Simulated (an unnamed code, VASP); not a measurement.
**PbO2 in VASP and in the unnamed code**

```
CELL_PARAMETERS angstrom
0.00000 4.77800 4.77800
4.77800 0.00000 4.77800
4.77800 4.77800 0.00000
ATOMIC_POSITIONS crystal
Pb 0.12500 0.12500 0.12500
Pb 0.12500 0.12500 0.62500
Pb 0.12500 0.62500 0.12500
Pb 0.62500 0.12500 0.12500
O 0.92358 0.35881 0.35881
O 0.35881 0.35881 0.35881
O 0.32642 0.89119 0.89119
O 0.89119 0.89119 0.32642
O 0.89119 0.89119 0.89119
O 0.89119 0.32642 0.89119
O 0.35881 0.35881 0.92358
O 0.35881 0.92358 0.35881
```

Alike in both runs: task single point; functional LDA; k mesh 6 × 6 × 6; occupations gaussian, width 0.02 eV; no spin polarisation.

```csv
,VASP,unnamed code
version,VASP 6.6.1,unnamed code
potentials or method,"VASP PAW LDA potentials, release 64 (Pb_d, O)","scalar-relativistic, plane waves, PAW"
plane-wave cutoff (eV),520,420
valence electrons in the cell,104,104
```

VASP gave:

- gap on the k mesh at the Fermi level (eV): 0.55
- least direct gap on the mesh (eV): 0.55
- pressure (GPa): -6.3
- rms of the force components (eV/Å): 0.242

Task: What did the unnamed code give for the same quantities?

Result: gap on the k mesh at the Fermi level (eV): 0.56; least direct gap on the mesh (eV): 0.56; pressure (GPa): -6.6; rms of the force components (eV/Å): 0.262.

LDA's correlation is that of Perdew and Zunger in VASP and of Perdew and Wang (1992) in the unnamed code. Atom by atom the forces differ by 0.020 eV/Å (rms over components).

Neither program's run includes spin-orbit coupling.

Cost of the runs:

- unnamed code: 46 s of wall time on 1 thread of an AMD EPYC 9R14 (Zen 4), started by `dft run input.yaml --threads 1 --pin off --max-ram 2560MiB --backend cpu --events-out ev --progress --plain --runs-dir out`.

Each run was timed once on a shared host, so it is rough. A time includes anything else that the run computed. The unnamed code was a development build. These times show the scale of the cost.
